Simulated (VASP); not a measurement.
## SnO3: single point with PBE

The system is SnO3.

```
CELL_PARAMETERS angstrom
3.99288 0.00000 0.00000
0.00000 3.99288 0.00000
0.00000 0.00000 3.96107
ATOMIC_POSITIONS crystal
Sn 0.00000 0.00000 0.00000
O 0.50000 0.50000 0.82629
O 0.00000 0.00000 0.50000
O 0.50000 0.50000 0.17371
```

The cell was generated, and may not be a known phase.

- Program: VASP 6.6.1
- Task: single point
- Functional: PBE
- Potentials or basis: VASP PAW PBE potentials, release 64 (Sn_d, O)
- Cutoff: 600 eV
- k mesh: 6 × 6 × 2
- Occupations: gaussian, width 0.1 eV
- Spin: no spin polarisation

```
Pressure               : 0.5 GPa
Largest force          : 0.365 eV/Å
Band gap on the k mesh : zero (bands 16 and 17 overlap by 0.20 eV)
```

Forces on the atoms (eV/Å):
```
Sn   0.000  0.000  0.000
O    0.000  0.000 -0.365
O    0.000  0.000  0.000
O    0.000  0.000  0.365
```

Stress tensor (GPa, compression positive):
```
-0.03  0.00  0.00
 0.00 -0.03  0.00
 0.00  0.00  1.51
```

Levels at points of the mesh, in eV from the Fermi level:
```csv
k point,band 12,band 13,band 14,band 15,band 16,band 17,band 18,band 19,band 20,band 21
"(0.00, 0.00, 0.00)",-5.53,-4.11,-2.39,-2.39,0.07,0.07,5.73,5.73,6.38,7.65
"(0.50, 0.00, 0.00)",-5.13,-3.12,-2.72,-1.78,-0.06,0.08,2.18,4.87,7.65,9.07
"(0.50, 0.50, 0.00)",-5.90,-3.10,-2.44,-2.44,-0.13,-0.13,3.81,3.81,7.66,10.53
"(0.00, 0.00, 0.50)",-4.85,-2.24,-2.24,-0.07,-0.07,1.04,4.49,4.49,4.66,6.31
"(0.50, 0.00, 0.50)",-4.50,-2.37,-2.04,-0.78,-0.34,0.77,2.25,3.51,5.46,7.33
"(0.50, 0.50, 0.50)",-4.89,-2.76,-2.76,-0.05,-0.05,2.13,2.81,2.81,5.43,7.84
```

Wall time 20 s on 1 thread of Intel Xeon 8481C, with other jobs on the host, peak memory 0.19 GiB.

Caveat: the k points lie up to 0.79 Å⁻¹ apart; semilocal functionals underestimate gaps, and a narrow one can read as zero; spin-orbit coupling is left out, which moves the levels of the heavy elements.
